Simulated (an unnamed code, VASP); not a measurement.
**H3Rh in VASP and in the unnamed code**

```
H Rh
1.0
     2.84050    0.00000    0.00000
     0.00000    2.84050    0.00000
     0.00000    0.00000    2.84116
H Rh
3 1
Direct
  0.50000 0.50000 0.00000
  0.50000 0.00000 0.50000
  0.00000 0.50000 0.50000
  0.00000 0.00000 0.00000
```

Change from the starting cell: species swapped into the Fe3Co type (P4/mmm, No. 123).

Alike in both runs: functional PBE; k mesh 4 × 4 × 6; occupations gaussian, width 0.1 eV; no spin polarisation.

The unnamed code relaxed the structure, and its values are those at the end. VASP's run is a single point on that final structure, the one shown.

|  | VASP | unnamed code |
| --- | --- | --- |
| version | VASP 6.6.1 | unnamed code |
| potentials or method | VASP PAW PBE potentials, release 64 (H, Rh_pv) | scalar-relativistic, plane waves, PAW |
| plane-wave cutoff (eV) | 500 | 420 |
| valence electrons in the cell | 18 | 20 |

VASP gave:

```
gap on the k mesh at the Fermi level (eV) : none
pressure (GPa)                            : -0.2
```

Question: Estimate the unnamed code's values.

Answer: gap on the k mesh at the Fermi level (eV): none; pressure (GPa): 0.1.

A gap of «none» marks a metal or a gap that the smearing closes. VASP's potentials hold 18 valence electrons a cell and the unnamed code's 20, so a difference there can come from the potentials and not from the codes.

The k mesh is coarse, so the values compare programs but aren't converged.

How long it took:

- unnamed code: 8.3 s of wall time on 1 thread of an Arm Neoverse V1, started by `dft run input.yaml --threads 1 --pin off --max-ram 2048MiB --backend cpu --events-out ev --progress --plain --runs-dir out`.

Each time is that of a single run on a host shared with other jobs, which can slow it. The unnamed code's time covers its whole relaxation, of 8 steps. The unnamed code was a development build.
